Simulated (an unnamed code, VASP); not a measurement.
## In2BiP: VASP beside the unnamed code

The input POSCAR:

```
In2BiP
1.0
    4.5564499544      0.0000000000      0.0000000000
    0.0000000000      4.5564499544      0.0000000000
    0.0000000000      0.0000000000     12.9176018372
P In Bi
2 4 2
Direct
    0.5000000000      0.0000000000      0.1077352053
    0.0000000000      0.5000000000      0.8922647947
    0.5000000000      0.5000000000      0.0000000000
    0.0000000000      0.0000000000      0.7834586983
    0.5000000000      0.5000000000      0.5000000000
    0.0000000000      0.0000000000      0.2165413017
    0.5000000000      0.0000000000      0.6414184671
    0.0000000000      0.5000000000      0.3585815329
```

File INCAR.step1:

```
PREC = Accurate ; ENCUT = 520
ISMEAR = -1 ; SIGMA = 0.02
LREAL = F ; LASPH = T
NELM = 80 ; NBANDS = 56
GGA = PE ; ALGO = Normal
EDIFF = 1E-4 ; LWAVE = T
LCHARG = F
```

The input INCAR.step2:

```
PREC = Accurate ; ENCUT = 520
EDIFF = 1E-6 ; ISMEAR = -1
SIGMA = 0.02 ; LREAL = F
LASPH = T ; NELM = 80
ALGO = Normal ; ISIF = 2
LWAVE = F ; LCHARG = F
METAGGA = R2SCAN ; LMIXTAU = T
NBANDS = 56 ; ISTART = 1
```

The input KPOINTS:

```
Automatic mesh
0
Gamma
  6 6 2
```

Input for the unnamed code:

```yaml
crystal:
  lattice:
    - [4.5564499544, 0.0, 0.0]
    - [0.0, 4.5564499544, 0.0]
    - [0.0, 0.0, 12.9176018372]
  atoms:
    - { symbol: P, position: [0.5, 0.0, 0.1077352053] }
    - { symbol: In, position: [0.5, 0.5, 0.0] }
    - { symbol: P, position: [0.0, 0.5, 0.8922647947] }
    - { symbol: In, position: [0.0, 0.0, 0.7834586983] }
    - { symbol: Bi, position: [0.5, 0.0, 0.6414184671] }
    - { symbol: In, position: [0.5, 0.5, 0.5] }
    - { symbol: Bi, position: [0.0, 0.5, 0.3585815329] }
    - { symbol: In, position: [0.0, 0.0, 0.2165413017] }
kpoints:
  mp_grid: { grid: [6, 6, 2] }
hamiltonian:
  xc: r2scan
scf:
  occupations: { method: fermi_dirac, width: 0.02 }
  n_extra_bands: 6
output:
  forces: true
  stress: true
  eigenvalues: true
```

Alike in both runs: task single point; functional r2SCAN; k mesh 6 × 6 × 2; occupations fermi-dirac, width 0.02 eV; no spin polarisation.

|  | VASP | unnamed code |
| --- | --- | --- |
| version | VASP 6.6.1 | unnamed code |
| potentials or method | VASP PAW PBE potentials, release 64 (P, In_d, Bi_d) | plane waves, PAW |
| plane-wave cutoff (eV) | 520 | 500 |
| valence electrons in the cell | 92 | 92 |

```tsv
	VASP	unnamed code	unnamed code less VASP
pressure (GPa)	-2.6	-2.5	+0.13
rms of the force components (eV/Å)	0.011	0.011	-0.0005
```

VASP's potentials were made for PBE, not for r2SCAN.

Neither program's run includes spin-orbit coupling.

How long it took:

- unnamed code: 25 s of wall time on 2 threads of an Arm Neoverse V2, started by `dft run input.yaml --threads 2 --pin off --max-ram 3686MiB --backend cpu --events-out ev --progress --plain --runs-dir out`.

Each run was timed once on a shared host, so it is rough. A time includes anything else that the run computed. The unnamed code was a development build.
